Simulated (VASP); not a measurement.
Here is a VASP 6.6.1 calculation.

The input POSCAR:

```
HfO2
1.0
    0.0000000000      2.4552000000      2.6598000000
    2.4552000000      0.0000000000      2.6598000000
    2.4552000000      2.4552000000      0.0000000000
Hf O
1 2
Direct
    0.0000000000      0.0000000000      0.0000000000
    0.2500000000      0.2500000000      0.2500000000
    0.7500000000      0.7500000000      0.7500000000
```

Contents of INCAR.step1:

```
PREC = Accurate
ENCUT = 660
ISMEAR = 0
SIGMA = 0.05
LREAL = False
LASPH = True
NELM = 120
NBANDS = 18
GGA = PE
ALGO = Normal
EDIFF = 1E-5
LWAVE = True
LCHARG = False
GGA_COMPAT = False
```

INCAR.step2

```
PREC = Accurate
ENCUT = 660
EDIFF = 1E-6
ISMEAR = 0
SIGMA = 0.05
LREAL = False
LASPH = True
NELM = 120
ALGO = Normal
ISIF = 2
LWAVE = False
LCHARG = True
METAGGA = R2SCAN
LMIXTAU = True
LELF = True
LVHAR = True
NBANDS = 18
ISTART = 1
GGA_COMPAT = False
```

Contents of KPOINTS:

```
regular mesh
0
Gamma
  8 8 8
```

Potentials or basis: VASP PAW PBE potentials, release 64 (Hf_pv, O).

Launch:

```bash
$ cat potpaw_PBE.64/Hf_pv/POTCAR potpaw_PBE.64/O/POTCAR > POTCAR
$ cp INCAR.step1 INCAR
$ mpirun -np 1 vasp_std > vasp.out
$ cp INCAR.step2 INCAR
$ mpirun -np 1 vasp_std > vasp.out
```

(1) Predict the band gap on the k mesh.

(2) Estimate the pressure.

Answers

(1) 3.35 eV (least direct gap 3.69 eV).

(2) -1.6 GPa.

Caveat: the cell differs from its parent crystal (strain -0.040 along x and y, +0.040 along z); the stress differs along the axes, from -29 to 12 GPa; the PAW data sets were made with another functional, which shifts forces and pressure a little; spin-orbit coupling is left out, which moves the levels of the heavy elements.

The r2SCAN single point behind this (3 atoms in its input) took 3.4 min on one MPI rank of Intel Xeon 8481C. The host was shared with other jobs, which can slow a run.
